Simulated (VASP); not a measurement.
A run of VASP 6.6.1 is set up as follows.

The input INCAR:

```
SYSTEM = SiO2
GGA      = PE             ! functional
ISMEAR   = 0              ! smearing method
SIGMA    = 0.03           ! smearing width, eV
LWAVE    = .False.        ! write WAVECAR
LCHARG   = .False.        ! write CHGCAR
ISIF     = 2              ! what is computed and relaxed
ISYM     = 0            
PREC     = Accurate       ! precision mode
LASPH    = .True.         ! aspherical terms in the spheres
LREAL    = .False.        ! projectors in reciprocal space
ALGO     = Normal         ! electronic algorithm
EDIFF    = 1E-6           ! SCF threshold, eV
NELM     = 120            ! most SCF steps
GGA_COMPAT= .False.      
ENCUT    = 640            ! plane-wave cutoff, eV
EFERMI   = MIDGAP       
NSIM     = 4
```

Contents of KPOINTS:

```
k-points
0
Gamma
  1 1 1
```

POSCAR

```
SiO2
1.0
   10.1210444568      0.0000000000      0.0000000000
   -5.0605222284      8.7650816124      0.0000000000
    0.0000000000      0.0000000000      5.5413533100
Si O
12 24
Direct
    0.2461760000     -0.0049580000      0.0010580000
    0.2500030000      0.4956330000     -0.0001360000
    0.7492310000     -0.0023930000      0.0080840000
    0.7404780000      0.4876690000      0.0097060000
    0.2498950000      0.2488150000      0.6737340000
    0.2572410000      0.7504220000      0.6644010000
    0.7499110000      0.2500920000      0.6702740000
    0.7519830000      0.7498390000      0.6681700000
   -0.0063840000      0.2478410000      0.3382830000
    0.0061940000      0.7524090000      0.3324920000
    0.5019420000      0.2547090000      0.3366570000
    0.4976840000      0.7468110000      0.3355680000
    0.1074600000      0.3954260000      0.1736710000
    0.1082910000      0.9019940000      0.1635890000
    0.6073460000      0.3996010000      0.1761560000
    0.6000500000      0.8940790000      0.1737990000
    0.1054770000      0.2121110000      0.4972880000
    0.0984500000      0.7019840000      0.5080570000
    0.6032650000      0.2069700000      0.5025630000
    0.6021370000      0.7064730000      0.4970930000
    0.2120610000      0.1090120000      0.8322180000
    0.2081350000      0.6040630000      0.8312760000
    0.7016590000      0.0986650000      0.8253640000
    0.7007420000      0.6006810000      0.8375180000
    0.3927300000      0.1006400000      0.1669000000
    0.3976000000      0.6108500000      0.1584190000
    0.8904590000      0.1009530000      0.1641610000
    0.8980710000      0.5987430000      0.1592540000
    0.3979370000      0.2938400000      0.5071250000
    0.3937360000      0.7859210000      0.5014640000
    0.8880360000      0.2836730000      0.4957610000
    0.8966460000      0.7941060000      0.5009600000
    0.2941820000      0.3960260000      0.8334550000
    0.2900970000      0.8942420000      0.8257510000
    0.7928060000      0.3920940000      0.8284430000
    0.7917280000      0.8972590000      0.8350050000
```

Potentials or basis: VASP PAW PBE potentials, release 64 (Si, O).

Launch:

```bash
$ cat potpaw_PBE.64/Si/POTCAR potpaw_PBE.64/O/POTCAR > POTCAR
$ mpirun -np 8 vasp_std > vasp.out
```

Question: Estimate the largest force.

Answer: 7.152 eV/Å.

Question: Predict the band gap on the k mesh.

Answer: 5.49 eV.

Question: What does it give for the pressure?

Answer: 5.0 GPa.

Stress tensor (GPa, compression positive):
```
 5.27  1.53 -3.67
 1.53  4.83 -1.22
-3.67 -1.22  5.02
```

Caveat: the k points lie up to 1.13 Å⁻¹ apart; the cell differs from its parent crystal (atoms moved at random); an odd mesh through Γ misses points on the zone boundary, where band edges can lie; forces of over 1 eV/Å act on the atoms, so gaps and moduli don't describe the material at rest.

Time and hardware: the PBE single point behind this (36 atoms in its input) took 30 s on 8 MPI ranks of Intel Xeon Platinum 8259CL (Skylake/Cascade Lake). The host was shared with other jobs, which can slow a run.
